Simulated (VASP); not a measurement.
# B6As (P6/mmm) in VASP: a series of runs, part 2 of 2

VASP 6.6.1.

### Step 4. Single point, PBE

This run uses another cell than the first one, of 13.58 Å³/atom.

Contents of INCAR:

```
SYSTEM = B6As
ALGO = Normal ; EDIFF = 1E-6
ENCUT = 520 ; GGA = PE
ISIF = 2 ; ISMEAR = 0
LASPH = .True. ; LCHARG = .False.
LREAL = .False. ; LWAVE = .False.
NBANDS = 20 ; NELM = 100
PREC = Accurate ; SIGMA = 0.1
```

Contents of KPOINTS:

```
k-points
0
Gamma
  6 6 6
  0 0 0
```

Contents of POSCAR:

```
B6As
1.0
    5.4558620302      0.0000000000      0.0000000000
   -2.7279310151      4.7249151177      0.0000000000
    0.0000000000      0.0000000000      3.6882195726
B As
6 1
Direct
    0.3516338067      0.0000000000      0.0000000000
    0.0000000000      0.3516338067      0.0000000000
    0.6483661933      0.6483661933      0.0000000000
    0.6483661933      0.0000000000      0.0000000000
    0.0000000000      0.6483661933      0.0000000000
    0.3516338067      0.3516338067      0.0000000000
    0.0000000000      0.0000000000      0.0000000000
```

Potentials or basis: VASP PAW PBE potentials, release 64 (B, As).

Command:

```bash
$ cat potpaw_PBE.64/B/POTCAR potpaw_PBE.64/As/POTCAR > POTCAR
$ mpirun -np 1 vasp_std > vasp.out
```

OUTCAR:

```text
SYSTEM = B6As
   EDIFF = 1E-6
   ENCUT = 520
   GGA = PE
   ISIF = 2
   ISMEAR = 0
   LASPH = .True.
   LREAL = .False.
   NELM = 100
   PREC = Accurate

 ion  position               nearest neighbor table
   1  0.352  0.000  0.000-   4 1.62   7 1.92   6 1.92   5 1.92
   2  0.000  0.352  0.000-   5 1.62   6 1.92   4 1.92   7 1.92
   3  0.648  0.648  0.000-   6 1.62   5 1.92   4 1.92   7 1.92
   4  0.648  0.000  0.000-   1 1.62   7 1.92   3 1.92   2 1.92
   5  0.000  0.648  0.000-   2 1.62   3 1.92   1 1.92   7 1.92
   6  0.352  0.352  0.000-   3 1.62   2 1.92   1 1.92   7 1.92
   7  0.000  0.000  0.000-   1 1.92   4 1.92   3 1.92   2 1.92   5 1.92   6 1.92

  LATTYP: Found a hexagonal cell.
 ALAT       =     5.4558620302
 C/A-ratio  =     0.6760104182

  Lattice vectors:

 A1 = (   5.4558620302,   0.0000000000,   0.0000000000)
 A2 = (  -2.7279310151,   4.7249151177,   0.0000000000)
 A3 = (   0.0000000000,   0.0000000000,   3.6882195726)

Analysis of symmetry for initial positions (statically):
=====================================================================
 Subroutine PRICEL returns:
 Original cell was already a primitive cell.

 Routine SETGRP: Setting up the symmetry group for a
 hexagonal supercell.

 Subroutine GETGRP returns: Found 24 space group operations
 (whereof 24 operations were pure point group operations)
 out of a pool of 24 trial point group operations.

The static configuration has the point symmetry D_6h.

Analysis of symmetry for dynamics (positions and initial velocities):
=====================================================================
 Subroutine PRICEL returns:
 Original cell was already a primitive cell.

 Routine SETGRP: Setting up the symmetry group for a
 hexagonal supercell.

 Subroutine GETGRP returns: Found 24 space group operations
 (whereof 24 operations were pure point group operations)
 out of a pool of 24 trial point group operations.

The dynamic configuration has the point symmetry D_6h.

 Subroutine INISYM returns: Found 24 space group operations
 (whereof 24 operations are pure point group operations),
 and found     1 'primitive' translations

----------------------------------------------------------------------------------------

                                     Primitive cell

  volume of cell :      95.0767

  direct lattice vectors                    reciprocal lattice vectors
     5.455862030  0.000000000  0.000000000     0.183289092  0.105822007  0.000000000
    -2.727931015  4.724915118  0.000000000     0.000000000  0.211644014  0.000000000
     0.000000000  0.000000000  3.688219573     0.000000000  0.000000000  0.271133532

  length of vectors
     5.455862030  5.455862030  3.688219573     0.211644014  0.211644014  0.271133532

  position of ions in fractional coordinates (direct lattice)
     0.351633807  0.000000000  0.000000000
     0.000000000  0.351633807  0.000000000
     0.648366193  0.648366193  0.000000000
     0.648366193  0.000000000  0.000000000
     0.000000000  0.648366193  0.000000000
     0.351633807  0.351633807  0.000000000
     0.000000000  0.000000000  0.000000000

  ion indices of the primitive-cell ions
   primitive index   ion index
[... 30 lines left out ...]
 ===========================================

 Found     28 irreducible k-points:

 Following reciprocal coordinates:
            Coordinates               Weight
  0.000000  0.000000  0.000000      1.000000
  0.166667  0.000000  0.000000      6.000000
  0.333333 -0.000000  0.000000      6.000000
  0.500000 -0.000000  0.000000      3.000000
  0.166667  0.166667  0.000000      6.000000
  0.333333  0.166667  0.000000     12.000000
[... 16 lines left out ...]
  0.166667  0.000000  0.500000      6.000000
  0.333333 -0.000000  0.500000      6.000000
 [... further k-points ...]
   k-points           NKPTS =     28   k-points in BZ     NKDIM =     28   number of bands    NBANDS=     20
   number of dos      NEDOS =    301   number of ions     NIONS =      7
   total plane-waves  NPLWV =  49392
   dimension x,y,z NGX =    42 NGY =   42 NGZ =   28
   dimension x,y,z NGXF=    84 NGYF=   84 NGZF=   56
   ions per type =               6   1
   NGX,Y,Z   is equivalent  to a cutoff of  12.80, 12.80, 12.62 a.u.
   NGXF,Y,Z  is equivalent  to a cutoff of  25.60, 25.60, 25.24 a.u.
 SYSTEM =  B6As
   PREC   = accura    normal or accurate (medium, high low for compatibility)
   ISTART =      0    job   : 0-new  1-cont  2-samecut
   ICHARG =      2    charge: 1-file 2-atom 10-const
   ISPIN  =      1    spin polarized calculation?
   LNONCOLLINEAR =      F non collinear calculations
   LSORBIT =      F    spin-orbit coupling
   LASPH  =      T    aspherical Exc in radial PAW
   ENCUT  =  520.0 eV  38.22 Ry    6.18 a.u.  10.14 10.14  6.86*2*pi/ulx,y,z
   NELM   =    100;   NELMIN=  2; NELMDL= -5     # of ELM steps
   EDIFF  = 0.1E-05   stopping-criterion for ELM
   LREAL  =      F    real-space projection
   EDIFFG = 0.1E-04   stopping-criterion for IOM
   NSW    =      0    number of steps for IOM
   IBRION =     -1    ionic relax: 0-MD 1-quasi-New 2-CG
   NFREE  =      0    steps in history (QN), initial steepest desc. (CG)
   ISIF   =      2    stress and relaxation
   ISYM   =      2    0-nonsym 1-usesym 2-fastsym
   POTIM  = 0.5000    time-step for ionic-motion
   TEBEG  =    0.0;   TEEND  =   0.0 temperature during run
   PSTRESS=    0.0 pullay stress
   NELECT =      23.0000    total number of electrons
   NUPDOWN=      -1.0000    fix difference up-down
   EMIN   =  10.00;   EMAX   =-10.00  energy-range for DOS
   EFERMI =   0.00;   METHOD = LEGACY
   ISMEAR =     0;   SIGMA  =   0.10  broadening in eV -4-tet -1-fermi 0-gaus
   EFERMI_NEDOS =   21; number of points for ismear=-14 and -15
   IALGO  =     38    algorithm
   IMIX   =      4    mixing-type and parameters
     AMIX     =   0.40;   BMIX     =  1.00
     AMIX_MAG =   1.60;   BMIX_MAG =  1.00
  volume/ion in A,a.u.               =      13.58        91.66
  Fermi-wavevector in a.u.,A,eV,Ry     =   1.020061  1.927635 14.157189  1.040524
  Thomas-Fermi vector in A             =   2.153609
   LORBIT       =      0    0 simple, 1 ext, 2 COOP (PROOUT), +10 PAW based schemes
   GGA     = PE    functional components
   LHFCALC =     F    Hartree Fock is set to
   AEXX    =    0.0000 exact exchange contribution
   IVDW    =     0    specifies the selected vdW correction
   LEPSILON=     F    determine dielectric tensor
   LRPA    =     F    only Hartree local field effects (RPA)
 non-spin polarized calculation
 Gauss-broadening in eV      SIGMA  =   0.10
  energy-cutoff  :      520.00
  volume of cell :       95.08
 maximum number of plane-waves:      2589
 NGX is ok and might be reduce to    42
   NGX = 21   NGY = 21   NGZ = 13

 number of electron      23.0000001 magnetization

 Free energy of the ion-electron system (eV)
  ---------------------------------------------------
  ext. energy  EPLUGINS =         0.00000000
  ---------------------------------------------------
  free energy    TOTEN  =       -35.92832968 eV

  energy without entropy =      -35.92427409  energy(sigma->0) =      -35.92630188

 E-fermi :   2.5704     XC(G=0):  -9.1277

 val. band max:        2.4416571447   @ k =   0.1667   0.0000   0.3333
 cond. band min:       2.6283881863   @ k =   0.1667   0.1667   0.1667
 fundamental gap:      0.1867310416
 Fermi energy:         2.5703902760

 k-point     1 :       0.0000    0.0000    0.0000
  band No.  band energies     occupation
      1     -13.5099      2.00000
      2      -7.6835      2.00000
      3      -7.6835      2.00000
      4      -5.8451      2.00000
      5      -4.2138      2.00000
      6      -4.2138      2.00000
[... 541 lines left out ...]
     19       9.0094      0.00000
     20       9.4469      0.00000

 [... further k-points ...]
[... 5 lines left out ...]
  --------------------------------------------------------------------------------------
  -------------------------------------------------------------------------------------
  Total        0.6366160      0.6366160      0.0600420      0.0000000     -0.0000000      0.0000000
  in kB       10.7278821     10.7278821      1.0117929      0.0000000     -0.0000000      0.0000000
  external PRESSURE =       7.4891857 kB  Pullay stress =       0.0000000 kB

 VOLUME and BASIS-vectors are now :
 -----------------------------------------------------------------------------
  energy-cutoff  :      520.00
  volume of cell :       95.08
      direct lattice vectors                 reciprocal lattice vectors
     5.455862030  0.000000000  0.000000000     0.183289092  0.105822007  0.000000000
    -2.727931015  4.724915118  0.000000000     0.000000000  0.211644014  0.000000000
     0.000000000  0.000000000  3.688219573     0.000000000  0.000000000  0.271133532

 POSITION                                       TOTAL-FORCE (eV/Angst)
 -----------------------------------------------------------------------------------
      1.91847      0.00000      0.00000         0.108097      0.000000     -0.000000
     -0.95923      1.66144      0.00000        -0.054049      0.093615     -0.000000
      1.76870      3.06348      0.00000        -0.054049     -0.093615      0.000000
      3.53740      0.00000      0.00000        -0.108097     -0.000000      0.000000
     -1.76870      3.06348      0.00000         0.054049     -0.093615      0.000000
      0.95923      1.66144      0.00000         0.054049      0.093615     -0.000000
      0.00000      0.00000      0.00000        -0.000000      0.000000      0.000000
 -----------------------------------------------------------------------------------
    total drift:                               -0.000000     -0.000000      0.000000

  FREE ENERGIE OF THE ION-ELECTRON SYSTEM (eV)
  ---------------------------------------------------
  free  energy   TOTEN  =       -35.9283296771 eV

  energy  without entropy=      -35.9242740895  energy(sigma->0) =      -35.92630188
```

Wall time 26 s (1 thread of Intel Xeon 6975P-C (Granite Rapids), shared host); peak memory 0.22 GiB.

What came out:

| Property | Result |
| --- | --- |
| Free energy | -35.9283 eV |
| Pressure | 0.7 GPa |
| Largest force | 0.108 eV/Å |
| Band gap on the k mesh | zero (an odd number of electrons rules out a gap without spin polarisation) |

Forces in eV/Å, atoms in the order of the input:
```
B    0.108  0.000  0.000
B   -0.054  0.094  0.000
B   -0.054 -0.094  0.000
B   -0.108  0.000  0.000
B    0.054 -0.094  0.000
B    0.054  0.094  0.000
As   0.000  0.000  0.000
```

Levels at points of the mesh, in eV from the Fermi level:
| k point | band 10 | band 11 | band 12 | band 13 | band 14 | band 15 |
| --- | --- | --- | --- | --- | --- | --- |
| (0.00, 0.00, 0.00) | -1.07 | 2.16 | 2.16 | 2.31 | 2.31 | 2.81 |
| (0.50, 0.00, 0.00) | -1.81 | -0.80 | 0.79 | 1.73 | 2.25 | 3.85 |
| (0.00, 0.00, 0.50) | -0.97 | 0.22 | 0.22 | 0.33 | 0.38 | 0.38 |
| (0.50, 0.00, 0.50) | -3.05 | -1.64 | -1.22 | 0.08 | 2.31 | 4.25 |

Caveat: this functional lacks dispersion, which binds the layers, so the pressure and a relaxed spacing across them are unreliable.

### Step 5. Summary

| task | cell | k mesh | cutoff (eV) | gap on the mesh (eV) | pressure (GPa) | largest force (eV/Å) |
| --- | --- | --- | --- | --- | --- | --- |
| single point | a = 5.458, b = 5.458, c = 3.718 Å, angles 90.0, 90.0, 120.0°, 7 atoms | 9 × 9 × 10 | 520 | none | 0.6 | 0.11 |
| relaxation of cell and atoms | relaxed from a = 5.456, b = 5.456, c = 3.688 Å, angles 90.0, 90.0, 120.0°, 7 atoms | 9 × 9 × 10 | 600 | none | 0.0 | - |
| single point | a = 5.456, b = 5.456, c = 3.688 Å, angles 90.0, 90.0, 120.0°, 7 atoms | 6 × 6 × 6 | 520 | none | 0.7 | 0.11 |

Alike in all rows: level PBE; potentials or basis VASP PAW PBE potentials, release 64 (B, As); no spin polarisation; smearing gaussian 0.1 eV.

Caveats: this functional lacks dispersion, which binds the layers, so the pressure and a relaxed spacing across them are unreliable.

Total energies depend on the potentials used, so only differences within one code and one set of settings carry meaning.
